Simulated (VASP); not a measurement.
Set up this calculation in VASP 6.6.1, as the native input.

| Item | Value |
| --- | --- |
| Task | relaxation of cell and atoms |
| Functional | PBEsol |
| Potentials or basis | VASP PAW PBE potentials, release 64 (Pb_d) |
| Cutoff | 500 eV |
| k mesh | 7 × 7 × 7 |
| Occupations | methfessel-paxton, width 0.1 eV |
| Spin | no spin polarisation |
| Target pressure | 5 GPa |
| Dipole correction | no |
| Further INCAR settings | ALGO = Normal; EDIFF = 1e-07; IBRION = 2; EDIFFG = -0.03; NSW = 50; ISIF = 3 |

The structure of Pb lies in POSCAR:

```
Pb
1.0
   -1.9650000000      1.9650000000      1.9650000000
    1.9650000000     -1.9650000000      1.9650000000
    1.9650000000      1.9650000000     -1.9650000000
Pb
1
Direct
    0.0000000000      0.0000000000      0.0000000000
```

This isn't the form of Pb at room conditions, which is fcc.

One way to write it, as run:

INCAR

```
  PREC = Accurate
  ENCUT = 500
  EDIFF = 1E-7
  ISMEAR = 1
  SIGMA = 0.1
  LREAL = False
  LASPH = True
  NELM = 120
  ALGO = Normal
  ISIF = 3
  LWAVE = False
  LCHARG = False
  GGA = PS
  IBRION = 2
  NSW = 50
  EDIFFG = -0.03
  PSTRESS = 50.0
  GGA_COMPAT = False
  NELMIN = 4
```

KPOINTS

```
regular mesh
0
Gamma
  7 7 7
```

Potentials or basis: VASP PAW PBE potentials, release 64 (Pb_d).

The run is started by

```bash
$ cat potpaw_PBE.64/Pb_d/POTCAR > POTCAR
$ mpirun -np 1 vasp_std > vasp.out
```

It gave:

The relaxed volume is 27.26 Å³/atom, the relaxed cell is a = 3.284 Å, b = 3.284 Å, c = 3.284 Å, α = 109.47°, β = 109.47°, γ = 109.47° and the space group after relaxing (to 0.1 Å) is Im-3m (No. 229). The energy change on relaxing (the run minimises the enthalpy) is +28.3 meV/atom, the ionic steps are 3 and the pressure after relaxing is 4.9 GPa. The band gap on the k mesh is zero (bands 7 and 8 overlap by 10.61 eV).

Caveat: the cell is relaxed towards a set pressure, so the run minimises the enthalpy, not the energy; the PAW data sets were made with another functional, which shifts forces and pressure a little; spin-orbit coupling is left out, which moves the levels of the heavy elements.

Wall time 18 s on 1 thread of Intel(R) Xeon(R) Platinum 8375C CPU @ 2.90GHz (Ice Lake), on a shared host, peak memory 0.16 GiB.
